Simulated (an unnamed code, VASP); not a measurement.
Two plane-wave programs on Li2B

```
CELL_PARAMETERS angstrom
2.05955 0.00000 0.00000
-1.02978 1.78362 0.00000
0.00000 0.00000 10.96604
ATOMIC_POSITIONS crystal
Li 0.66667 0.33333 0.90800
Li 0.66667 0.33333 0.09200
B 0.33333 0.66667 0.00000
```

Change from the starting cell: species swapped into the WS2 type (P-6m2, No. 187).

Alike in both runs: task relaxation of cell and atoms; functional PBE; k mesh 12 × 12 × 2; occupations gaussian, width 0.1 eV; no spin polarisation.

|  | VASP | unnamed code |
| --- | --- | --- |
| version | VASP 6.6.1 | unnamed code |
| potentials or method | VASP PAW PBE potentials, release 64 (Li_sv, B_h), cutoff 910 eV | scalar-relativistic, plane waves, PAW |
| valence electrons in the cell | 9 | 9 |

VASP gave:

- gap on the k mesh at the Fermi level, each at its own relaxed structure (eV): none
- relaxed volume (Å³/atom): 26.72
- relaxed length of the cell vector where the two differ most in proportion (Å): 12.586

Which values does the unnamed code return?

gap on the k mesh at the Fermi level, each at its own relaxed structure (eV): none; relaxed volume (Å³/atom): 11.18; relaxed length of the cell vector where the two differ most in proportion (Å): 6.302.

A gap of «none» marks a metal or a gap that the smearing closes. One of these differences is far larger than is usual between the two programs; its cause wasn't traced.

Noted on VASP's run: the volume moved by over 15 %.

Cost of the runs:

- unnamed code: 56 s of wall time on 1 thread of an Arm Neoverse V1, started by `dft run input.yaml --threads 1 --pin off --max-ram 2560MiB --backend cpu --events-out ev --progress --plain --runs-dir out`.

Each time is that of a single run on a host shared with other jobs, which can slow it. The unnamed code's time covers its whole relaxation, of 25 steps. The unnamed code was a development build. These times show the scale of the cost.
